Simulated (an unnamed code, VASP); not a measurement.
## C21O: VASP beside the unnamed code

Contents of INCAR:

```
  ALGO = Normal
  DIPOL = 0.5 0.5 0.299
  EDIFF = 1E-6
  ENCUT = 520
  GGA = PE
  IDIPOL = 3
  ISIF = 2
  ISMEAR = 0
  IVDW = 12
  LASPH = True
  LCHARG = False
  LDIPOL = True
  LREAL = Auto
  LWAVE = False
  NBANDS = 62
  NELM = 80
  PREC = Accurate
  SIGMA = 0.05
```

Contents of KPOINTS:

```
k-points
0
Gamma
  6 4 1
```

The input POSCAR:

```
C21O
1.0
    4.9298676348      0.0000000000      0.0000000000
    0.0000000000      6.6106466029      0.0000000000
    0.0000000000      0.0000000000     23.0462285946
C O
21 1
Direct
    0.2500000000      0.6298229082      0.1735641901
    0.7500000000      0.6298229082      0.1735641901
    0.0000000000      0.5373434205      0.1893644698
    0.5000000000      0.5373434205      0.1893644698
    0.0000000000      0.3522116844      0.2208793344
    0.5000000000      0.3522116844      0.2208793344
    0.2500000000      0.2597321967      0.2366796141
    0.7500000000      0.2597321967      0.2366796141
    0.2500000000      0.0746004606      0.2681944787
    0.7500000000      0.0746004606      0.2681944787
    0.0000000000      0.9836592811      0.2844332683
    0.5000000000      0.9836592811      0.2844332683
    0.0000000000      0.7989713350      0.3169069768
    0.5000000000      0.7989713350      0.3169069768
    0.2500000000      0.7082723620      0.3324707277
    0.7500000000      0.7082723620      0.3324707277
    0.2500000000      0.5151741001      0.3643514146
    0.7500000000      0.5151741001      0.3643514146
    0.0000000000      0.4319289200      0.3773384682
    0.5000000000      0.4319289200      0.3773384682
    0.1250000000      1.1819289200      0.5443940011
    0.1250000000      1.1819289200      0.4944942964
```

Input for the unnamed code:

```yaml
crystal:
  lattice:
    - [4.9298676348, 0.0, 0.0]
    - [0.0, 6.6106466029, 0.0]
    - [0.0, 0.0, 23.0462285946]
  atoms:
    - { symbol: C, position: [0.25, 0.6298229082, 0.1735641901] }
    - { symbol: C, position: [0.75, 0.6298229082, 0.1735641901] }
    - { symbol: C, position: [0.0, 0.5373434205, 0.1893644698] }
    - { symbol: C, position: [0.5, 0.5373434205, 0.1893644698] }
    - { symbol: C, position: [0.0, 0.3522116844, 0.2208793344] }
    - { symbol: C, position: [0.5, 0.3522116844, 0.2208793344] }
    - { symbol: C, position: [0.25, 0.2597321967, 0.2366796141] }
    - { symbol: C, position: [0.75, 0.2597321967, 0.2366796141] }
    - { symbol: C, position: [0.25, 0.0746004606, 0.2681944787] }
    - { symbol: C, position: [0.75, 0.0746004606, 0.2681944787] }
    - { symbol: C, position: [0.0, 0.9836592811, 0.2844332683] }
    - { symbol: C, position: [0.5, 0.9836592811, 0.2844332683] }
    - { symbol: C, position: [0.0, 0.798971335, 0.3169069768] }
    - { symbol: C, position: [0.5, 0.798971335, 0.3169069768] }
    - { symbol: C, position: [0.25, 0.708272362, 0.3324707277] }
    - { symbol: C, position: [0.75, 0.708272362, 0.3324707277] }
    - { symbol: C, position: [0.25, 0.5151741001, 0.3643514146] }
    - { symbol: C, position: [0.75, 0.5151741001, 0.3643514146] }
    - { symbol: C, position: [0.0, 0.43192892, 0.3773384682] }
    - { symbol: C, position: [0.5, 0.43192892, 0.3773384682] }
    - { symbol: O, position: [0.125, 1.18192892, 0.4944942964] }
    - { symbol: C, position: [0.125, 1.18192892, 0.5443940011] }
basis:
  ecutwfc: 420
kpoints:
  mp_grid: { grid: [6, 4, 1] }
hamiltonian:
  xc: pbe
  pseudopotentials: { kind: paw, paw: { folder: soft_1 } }
  dispersion: d3bj
scf:
  occupations: { method: gaussian, width: 0.05 }
output:
  forces: true
  eigenvalues: true
efield:
  axis: 3
  dipole_correction: true
  ramp_width: 0.04
```

Alike in both runs: task single point; functional PBE; dispersion D3(BJ); k mesh 6 × 4 × 1; occupations gaussian, width 0.05 eV; no spin polarisation.

|  | VASP | unnamed code |
| --- | --- | --- |
| version | VASP 6.6.1 | unnamed code |
| potentials or method | VASP PAW PBE potentials, release 64 (C, O) | scalar-relativistic, plane waves, PAW |
| plane-wave cutoff (eV) | 520 | 420 |
| valence electrons in the cell | 90 | 90 |

The unnamed code gave:

```
gap on the k mesh at the Fermi level (eV) : none
rms of the force components (eV/Å)        : 0.747
```

Problem. Which values does VASP return?

Solution. gap on the k mesh at the Fermi level (eV): none; rms of the force components (eV/Å): 0.701.

A gap of «none» marks a metal or a gap that the smearing closes.

Noted on VASP's run: the standard files for N, O and F lose accuracy on very short bonds.

Time and hardware:

|  | VASP | unnamed code |
| --- | --- | --- |
| wall time | not given | 114 s |
| run on | 1 core | 2 threads |
| processor | Intel Xeon Platinum 8488C (Sapphire Rapids) | Arm Neoverse N1 |
| launch command | `mpirun -np 1 vasp_std > vasp.out` | `dft run input.yaml --threads 2 --pin off --max-ram 6144MiB --backend cpu --events-out ev --progress --plain --runs-dir out` |

Each time is that of a single run on a host shared with other jobs, which can slow it. A run may also have computed things that aren't shown. The unnamed code was a development build.
